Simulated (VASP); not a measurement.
Set up this calculation in VASP 6.6.1, as the native input.

```
Task                   : single point
Functional             : LDA
Potentials or basis    : VASP PAW LDA potentials, release 64 (Ce)
Cutoff                 : 500 eV
k mesh                 : 12 × 12 × 12
Occupations            : methfessel-paxton, width 0.3 eV
Spin                   : collinear spin, ferromagnetic start
Starting moments       : [1.0] μB
Dipole correction      : no
Further INCAR settings : ALGO = Normal; EDIFF = 1e-06; NBANDS = 16
```

The structure of Ce lies in POSCAR:

```
Ce
1.0
    0.0000000000      2.2611878689      2.2611878689
    2.2611878689      0.0000000000      2.2611878689
    2.2611878689      2.2611878689      0.0000000000
Ce
1
Direct
    0.0000000000      0.0000000000      0.0000000000
```

These files were run (other wordings do the same):

INCAR

```
PREC = Accurate
ENCUT = 500
EDIFF = 1E-6
ISMEAR = 1
SIGMA = 0.3
LREAL = F
LASPH = T
NELM = 200
ALGO = Normal
ISIF = 2
LWAVE = F
LCHARG = F
ISPIN = 2
MAGMOM = 1
LORBIT = 11
LMAXMIX = 6
GGA = CA
NBANDS = 16
GGA_COMPAT = F
```

KPOINTS

```
Automatic mesh
0
Gamma
  12 12 12
```

Potentials or basis: VASP PAW LDA potentials, release 64 (Ce).

Launch:

```console
$ cat potpaw_LDA.64/Ce/POTCAR > POTCAR
$ mpirun -np 1 vasp_std > vasp.out
```

Results of the run:

```
Pressure                                              : -1.0 GPa
Band gap on the k mesh                                : zero (filled and empty bands overlap)
Net moment                                            : 0.00 μB per cell
Valence electrons inside the program's atomic spheres : Ce 10.15
```

Caveat: the magnetic or orbital state may not be the lowest; the moments typed at the start vanished in this run; spin-orbit coupling is left out, which moves the levels of the heavy elements; semilocal functionals describe open f shells poorly, which spoils levels, moments and volumes.

Run time: 43 s on 1 thread of Intel(R) Xeon(R) Processor (Emerald Rapids), with other jobs on the host, peak memory 0.17 GiB.
